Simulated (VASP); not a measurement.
AlP:

```
CELL_PARAMETERS angstrom
0.00000 2.68612 2.68612
2.68612 0.00000 2.68612
2.68612 2.68612 0.00000
ATOMIC_POSITIONS crystal
Al 0.00000 0.00000 0.00000
P 0.25000 0.25000 0.25000
```

Program: VASP 6.6.1. Alike in all runs: task single point; level PBE; potentials or basis VASP PAW PBE potentials, release 64 (Al, P); no spin polarisation; cell as given; cutoff (eV) 500; smearing gaussian 0.01 eV.

Q: Order these runs on this cell by their band gap on the k mesh, lowest first.
A. k mesh 3 × 3 × 3
B. k mesh 4 × 4 × 4
C. k mesh 2 × 2 × 2

A: C (1.27 eV), B (1.45 eV), A (2.10 eV).

Caveats: all runs use coarse meshes.

A k mesh can miss the band edges, odd and even meshes differently.

Timing: 3 timed runs behind this (PBE single point; inputs of 2 atoms) took 3 to 4.3 s of wall time each, on one MPI rank of AMD EPYC 7R43 (Zen 3). The hosts were shared with other jobs, which can slow a run.
